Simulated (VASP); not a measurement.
Here is a VASP 6.6.1 calculation.

File INCAR:

```
SYSTEM = C
PREC = Accurate ; ENCUT = 600
EDIFF = 1E-6 ; ISMEAR = 1
SIGMA = 0.1 ; LREAL = .False.
LASPH = .True. ; NELM = 120
ALGO = Normal ; ISIF = 2
LWAVE = .False. ; LCHARG = .True.
GGA = PS ; LELF = .True.
LVHAR = .True. ; NBANDS = 16
GGA_COMPAT = .False.
```

KPOINTS

```
Automatic mesh
0
Gamma
  11 11 4
  0 0 0
```

File POSCAR:

```
C
1.0
    2.4281275041      0.0000000000      0.0000000000
   -1.2140637520      2.1028174014      0.0000000000
    0.0000000000      0.0000000000      6.6748930172
C
4
Direct
    0.0000000000      0.0000000000      0.0000000000
    0.0000000000      0.0000000000      0.5000000000
    0.3333333333      0.6666666667      0.0050000000
    0.6666666667      0.3333333333      0.5050000000
```

Potentials or basis: VASP PAW PBE potentials, release 64 (C).

Command:

```console
$ cat potpaw_PBE.64/C/POTCAR > POTCAR
$ mpirun -np 1 vasp_std > vasp.out
```

Q: Predict the largest force.

A: 0.553 eV/Å.

Q: Predict the pressure.

A: 11.8 GPa.

Forces on the atoms (eV/Å):
```
C    0.000  0.000  0.553
C    0.000  0.000  0.553
C    0.000  0.000 -0.553
C    0.000  0.000 -0.553
```

Caveat: the stress differs along the axes, from 1 to 17 GPa; this functional lacks dispersion, which binds layers or chains, so the pressure and a relaxed spacing across them are unreliable; the PAW data sets were made with another functional, which shifts forces and pressure a little.

Run time: the PBEsol single point behind this (4 atoms in its input) took 34 s (wall time) on one MPI rank of AMD EPYC 7R43 (Zen 3). The host was shared, so the time is rough.
